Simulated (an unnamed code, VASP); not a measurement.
## Ga2H3 in VASP and in the unnamed code

```xyz
5
Lattice="3.8075 0.0000 0.0000 0.0000 3.8075 0.0000 0.0000 0.0000 3.8075" Properties=species:S:1:pos:R:3 pbc="T T T"
Ga    0.0000    0.0000    0.0000
Ga    1.9037    1.9037    1.9037
H     1.9037    0.0000    0.0000
H     0.0000    1.9037    0.0000
H     0.0000    0.0000    1.9037
```

Alike in both runs: functional PBE; k mesh 10 × 10 × 10; occupations gaussian, width 0.1 eV; no spin polarisation.

The unnamed code relaxed the structure, and its values are those at the end. VASP's run is a single point on that final structure, the one shown.

|  | VASP | unnamed code |
| --- | --- | --- |
| version | VASP 6.6.1 | unnamed code |
| potentials or method | VASP PAW PBE potentials, release 64 (Ga_d, H) | scalar-relativistic, plane waves, PAW |
| plane-wave cutoff (eV) | 520 | 420 |
| valence electrons in the cell | 29 | 29 |

VASP gave:

```
gap on the k mesh at the Fermi level (eV) : none
pressure (GPa)                            : 0.1
```

Estimate the unnamed code's values.

gap on the k mesh at the Fermi level (eV): none; pressure (GPa): 0.0.

A gap of «none» marks a metal or a gap that the smearing closes. The functional is the same, so the differences come from potentials, cutoffs and numerics.

How long it took:

|  | VASP | unnamed code |
| --- | --- | --- |
| wall time | not given | 11 s |
| run on | 1 core | 1 thread |
| processor | Intel Xeon 6975P-C (Granite Rapids) | Arm Neoverse V2 |
| launch command | `mpirun -np 1 vasp_std > vasp.out` | `dft run input.yaml --threads 1 --pin off --max-ram 2560MiB --backend cpu --events-out ev --progress --plain --runs-dir out` |

Each run was timed once on a host shared with other jobs, which can slow it. The unnamed code's time covers its whole relaxation, of 3 steps. The unnamed code was a development build. These times show the scale of the cost.
